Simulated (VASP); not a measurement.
# Te2Mo in VASP: single point with LDA

Aim: the single point of Te2Mo with LDA.

Program: VASP 6.6.1. These are calculated values, not measurements. Logs are shortened: lines on timing, memory, paths and dates and some standing lists are left out, and cuts for length are marked.

**1. The cell of the first run**

The cell holds a sheet with vacuum, 3 atoms: a = 3.467 Å, b = 3.467 Å, c = 31.040 Å, α = 90.00°, β = 90.00°, γ = 120.00°.

**2. Single point, LDA**

INCAR reads:

```
PREC     = Accurate       # precision mode
ENCUT    = 400            # plane-wave cutoff, eV
EDIFF    = 1E-6           # SCF threshold, eV
ISMEAR   = 0              # smearing method
SIGMA    = 0.03           # smearing width, eV
LREAL    = F              # projectors in reciprocal space
LASPH    = T              # aspherical terms in the spheres
NELM     = 120            # most SCF steps
ALGO     = Normal         # electronic algorithm
ISIF     = 2              # what is computed and relaxed
LWAVE    = F              # write WAVECAR
LCHARG   = T              # write CHGCAR
LDIPOL   = T            
IDIPOL   = 3            
DIPOL    = 0.5 0.5 0.284
GGA      = CA             # functional
LELF     = T              # ELF
LVHAR    = T            
LVACPOTAV= T            
NBANDS   = 20             # bands
GGA_COMPAT= F            
NELMDL   = -8
```

KPOINTS reads:

```
Automatic mesh
0
Gamma
  12 12 1
```

POSCAR reads:

```
Te2Mo
1.0
    3.4669243923      0.0000000000      0.0000000000
   -1.7334621961      3.0024445967      0.0000000000
    0.0000000000      0.0000000000     31.0400000020
Te Mo
2 1
Direct
    0.6666666667      0.3333333333      0.2260076066
    0.6666666667      0.3333333333      0.3416470325
    0.3333333333      0.6666666667      0.2838273196
```

Potentials or basis: VASP PAW LDA potentials, release 64 (Te, Mo_sv).

Launch:

```bash
$ cat potpaw_LDA.64/Te/POTCAR potpaw_LDA.64/Mo_sv/POTCAR > POTCAR
$ mpirun -np 1 vasp_std > vasp.out
```

OUTCAR:

```text
PREC = Accurate
   ENCUT = 400
   EDIFF = 1E-6
   ISMEAR = 0
   LREAL = F
   LASPH = T
   NELM = 120
   ISIF = 2
   GGA = CA
   NELMDL = -8

 ion  position               nearest neighbor table
   1  0.667  0.333  0.226-   3 2.69   3 2.69   3 2.69   2 3.59
   2  0.667  0.333  0.342-   3 2.69   3 2.69   3 2.69   1 3.59
   3  0.333  0.667  0.284-   2 2.69   2 2.69   2 2.69   1 2.69   1 2.69   1 2.69

  LATTYP: Found a hexagonal cell.
 ALAT       =     3.4669243923
 C/A-ratio  =     8.9531805398

  Lattice vectors:

 A1 = (   3.4669243923,   0.0000000000,   0.0000000000)
 A2 = (  -1.7334621961,   3.0024445967,   0.0000000000)
 A3 = (   0.0000000000,   0.0000000000,  31.0400000020)

Analysis of symmetry for initial positions (statically):
=====================================================================
 Subroutine PRICEL returns:
 Original cell was already a primitive cell.

 Routine SETGRP: Setting up the symmetry group for a
 hexagonal supercell.

 Subroutine GETGRP returns: Found 12 space group operations
 (whereof  6 operations were pure point group operations)
 out of a pool of 24 trial point group operations.

The static configuration has the point symmetry C_3v.
 The point group associated with its full space group is D_3h.

Analysis of symmetry for dynamics (positions and initial velocities):
=====================================================================
 Subroutine PRICEL returns:
 Original cell was already a primitive cell.

 Routine SETGRP: Setting up the symmetry group for a
 hexagonal supercell.

 Subroutine GETGRP returns: Found 12 space group operations
 (whereof  6 operations were pure point group operations)
 out of a pool of 24 trial point group operations.

The dynamic configuration has the point symmetry C_3v.
 The point group associated with its full space group is D_3h.

 Subroutine INISYM returns: Found 12 space group operations
 (whereof  6 operations are pure point group operations),
 and found     1 'primitive' translations

----------------------------------------------------------------------------------------

                                     Primitive cell

  volume of cell :     323.1031

  direct lattice vectors                    reciprocal lattice vectors
     3.466924392  0.000000000  0.000000000     0.288440095  0.166530966  0.000000000
    -1.733462196  3.002444597  0.000000000     0.000000000  0.333061933  0.000000000
     0.000000000  0.000000000 31.040000002     0.000000000  0.000000000  0.032216495

  length of vectors
     3.466924392  3.466924392 31.040000002     0.333061933  0.333061933  0.032216495

  position of ions in fractional coordinates (direct lattice)
     0.666666667  0.333333333  0.226007607
     0.666666667  0.333333333  0.341647032
     0.333333333  0.666666667  0.283827320

  ion indices of the primitive-cell ions
   primitive index   ion index
                 1           1
                 2           2
                 3           3

----------------------------------------------------------------------------------------

 KPOINTS: Automatic mesh

Automatic generation of k-mesh.
 Grid dimensions read from file:
 generate k-points for:   12   12    1

 Generating k-lattice:

  Cartesian coordinates                     Fractional coordinates (reciprocal lattice)
     0.024036675  0.013877581  0.000000000     0.083333333  0.000000000  0.000000000
     0.000000000  0.027755161  0.000000000     0.000000000  0.083333333  0.000000000
     0.000000000  0.000000000  0.032216495     0.000000000  0.000000000  1.000000000

  Length of vectors
     0.027755161  0.027755161  0.032216495

  Shift w.r.t. Gamma in fractional coordinates (k-lattice)
     0.000000000  0.000000000  0.000000000

 Subroutine IBZKPT returns following result:
 ===========================================

 Found     19 irreducible k-points:

 Following reciprocal coordinates:
            Coordinates               Weight
  0.000000  0.000000  0.000000      1.000000
  0.083333  0.000000  0.000000      6.000000
  0.166667  0.000000  0.000000      6.000000
  0.250000  0.000000  0.000000      6.000000
  0.333333  0.000000  0.000000      6.000000
  0.416667  0.000000  0.000000      6.000000
[... 11 lines left out ...]
  0.333333  0.250000  0.000000     12.000000
  0.333333  0.333333  0.000000      2.000000
   k-points           NKPTS =     19   k-points in BZ     NKDIM =     19   number of bands    NBANDS=     20
   number of dos      NEDOS =    301   number of ions     NIONS =      3
   total plane-waves  NPLWV = 120960
   dimension x,y,z NGX =    24 NGY =   24 NGZ =  210
   dimension x,y,z NGXF=    48 NGYF=   48 NGZF=  420
   ions per type =               2   1
   NGX,Y,Z   is equivalent  to a cutoff of  11.51, 11.51, 11.25 a.u.
   NGXF,Y,Z  is equivalent  to a cutoff of  23.02, 23.02, 22.49 a.u.
 SYSTEM =  unknown system
   PREC   = accura    normal or accurate (medium, high low for compatibility)
   ISTART =      0    job   : 0-new  1-cont  2-samecut
   ICHARG =      2    charge: 1-file 2-atom 10-const
   ISPIN  =      1    spin polarized calculation?
   LNONCOLLINEAR =      F non collinear calculations
   LSORBIT =      F    spin-orbit coupling
   LASPH  =      T    aspherical Exc in radial PAW
   ENCUT  =  400.0 eV  29.40 Ry    5.42 a.u.   5.65  5.65 50.62*2*pi/ulx,y,z
   NELM   =    120;   NELMIN=  2; NELMDL= -8     # of ELM steps
   EDIFF  = 0.1E-05   stopping-criterion for ELM
   LREAL  =      F    real-space projection
   EDIFFG = 0.1E-04   stopping-criterion for IOM
   NSW    =      0    number of steps for IOM
   IBRION =     -1    ionic relax: 0-MD 1-quasi-New 2-CG
   NFREE  =      0    steps in history (QN), initial steepest desc. (CG)
   ISIF   =      2    stress and relaxation
   ISYM   =      2    0-nonsym 1-usesym 2-fastsym
   POTIM  = 0.5000    time-step for ionic-motion
   TEBEG  =    0.0;   TEEND  =   0.0 temperature during run
   PSTRESS=    0.0 pullay stress
   NELECT =      26.0000    total number of electrons
   NUPDOWN=      -1.0000    fix difference up-down
   EMIN   =  10.00;   EMAX   =-10.00  energy-range for DOS
   EFERMI =   0.00;   METHOD = LEGACY
   ISMEAR =     0;   SIGMA  =   0.03  broadening in eV -4-tet -1-fermi 0-gaus
   EFERMI_NEDOS =   21; number of points for ismear=-14 and -15
   IALGO  =     38    algorithm
   IMIX   =      4    mixing-type and parameters
     AMIX     =   0.40;   BMIX     =  1.00
     AMIX_MAG =   1.60;   BMIX_MAG =  1.00
  volume/ion in A,a.u.               =     107.70       726.80
  Fermi-wavevector in a.u.,A,eV,Ry     =   0.706782  1.335625  6.796668  0.499541
  Thomas-Fermi vector in A             =   1.792655
   LORBIT       =      0    0 simple, 1 ext, 2 COOP (PROOUT), +10 PAW based schemes
   GGA     = CA    functional components
   LHFCALC =     F    Hartree Fock is set to
   AEXX    =    0.0000 exact exchange contribution
   IVDW    =     0    specifies the selected vdW correction
   LEPSILON=     F    determine dielectric tensor
   LRPA    =     F    only Hartree local field effects (RPA)
 non-spin polarized calculation
 Gauss-broadening in eV      SIGMA  =   0.03
  energy-cutoff  :      400.00
  volume of cell :      323.10
 maximum number of plane-waves:      5921
 NGX is ok and might be reduce to    24

 dipolmoment           0.000000      0.000000     -0.000004 electrons x Angstroem

 number of electron      26.0000002 magnetization

 dipolmoment           0.000000      0.000000      0.000002 electrons x Angstroem

 Free energy of the ion-electron system (eV)
  ---------------------------------------------------
  ext. energy  EPLUGINS =         0.00000000
  ---------------------------------------------------
  free energy    TOTEN  =       -20.47006366 eV

  energy without entropy =      -20.47006366  energy(sigma->0) =      -20.47006366

 E-fermi :  -1.8096     XC(G=0):  -2.8168

 val. band max:       -2.1489330904   @ k =   0.3333   0.3333   0.0000
 cond. band min:      -0.9091005354   @ k =   0.3333   0.3333   0.0000
 fundamental gap:      1.2398325550
 Fermi energy:        -1.8095575626

 k-point     1 :       0.0000    0.0000    0.0000
  band No.  band energies     occupation
      1     -62.3690      2.00000
      2     -36.7685      2.00000
      3     -36.5885      2.00000
      4     -36.5885      2.00000
      5     -15.0190      2.00000
      6     -14.0211      2.00000
[... 12 lines left out ...]
     19       2.5418      0.00000
     20       3.0447      0.00000

 k-point     2 :       0.0833    0.0000    0.0000
  band No.  band energies     occupation
      1     -62.3681      2.00000
      2     -36.7660      2.00000
      3     -36.5992      2.00000
      4     -36.5910      2.00000
      5     -14.9153      2.00000
      6     -13.9499      2.00000
[... 12 lines left out ...]
     19       2.6642      0.00000
     20       3.1637      0.00000

 k-point     3 :       0.1667    0.0000    0.0000
  band No.  band energies     occupation
      1     -62.3658      2.00000
      2     -36.7593      2.00000
      3     -36.6284      2.00000
      4     -36.5977      2.00000
      5     -14.6135      2.00000
      6     -13.7427      2.00000
[... 12 lines left out ...]
     19       3.0168      0.00000
     20       3.5088      0.00000

 k-point     4 :       0.2500    0.0000    0.0000
  band No.  band energies     occupation
      1     -62.3626      2.00000
      2     -36.7503      2.00000
      3     -36.6680      2.00000
      4     -36.6069      2.00000
      5     -14.1447      2.00000
      6     -13.4229      2.00000
[... 314 lines left out ...]
 k-point    18 :       0.3333    0.2500    0.0000
  band No.  band energies     occupation
      1     -62.3551      2.00000
      2     -36.7288      2.00000
      3     -36.7193      2.00000
      4     -36.6700      2.00000
      5     -12.5884      2.00000
      6     -12.3844      2.00000
[... 12 lines left out ...]
     19       3.9291      0.00000
     20       4.9997      0.00000

 k-point    19 :       0.3333    0.3333    0.0000
  band No.  band energies     occupation
      1     -62.3547      2.00000
      2     -36.7276      2.00000
      3     -36.7083      2.00000
      4     -36.6875      2.00000
      5     -12.4779      2.00000
      6     -12.3077      2.00000
[... 12 lines left out ...]
     19       3.1009      0.00000
     20       5.1851      0.00000

------------------------ aborting loop because EDIFF is reached ----------------------------------------

  FORCE on cell =-STRESS in cart. coord.  units (eV):
  Direction    XX          YY          ZZ          XY          YZ          ZX
  --------------------------------------------------------------------------------------
  -------------------------------------------------------------------------------------
  Total        0.0345860      0.0345860      0.1241385      0.0000000      0.0000000      0.0000000
  in kB        0.1715023      0.1715023      0.6155679      0.0000000      0.0000000      0.0000000
  external PRESSURE =       0.3195242 kB  Pullay stress =       0.0000000 kB

 VOLUME and BASIS-vectors are now :
 -----------------------------------------------------------------------------
  energy-cutoff  :      400.00
  volume of cell :      323.10
      direct lattice vectors                 reciprocal lattice vectors
     3.466924392  0.000000000  0.000000000     0.288440095  0.166530966  0.000000000
    -1.733462196  3.002444597  0.000000000     0.000000000  0.333061933  0.000000000
     0.000000000  0.000000000 31.040000002     0.000000000  0.000000000  0.032216495

 POSITION                                       TOTAL-FORCE (eV/Angst)
 -----------------------------------------------------------------------------------
      1.73346      1.00081      7.01528        -0.000000      0.000000     -0.059070
      1.73346      1.00081     10.60472        -0.000000      0.000000      0.059070
     -0.00000      2.00163      8.81000         0.000000     -0.000000     -0.000000
 -----------------------------------------------------------------------------------
    total drift:                                0.000000     -0.000000     -0.000047

  FREE ENERGIE OF THE ION-ELECTRON SYSTEM (eV)
  ---------------------------------------------------
  free  energy   TOTEN  =       -20.4700636630 eV

  energy  without entropy=      -20.4700636630  energy(sigma->0) =      -20.47006366

 vacuum level on the upper side and lower side of the slab         3.013         3.013
```

It took 3 min on 1 thread of Intel Xeon 8481C, shared host; peak memory 0.3 GiB.

Results:

```
Free energy            : -20.4701 eV
Largest force          : 0.059 eV/Å
Band gap on the k mesh : 1.24 eV
```

Forces in eV/Å, atoms in the order of the input:
```
Te   0.000  0.000 -0.059
Te   0.000  0.000  0.059
Mo   0.000  0.000  0.000
```

Caveat: spin-orbit coupling is left out, which moves the levels of the heavy elements.
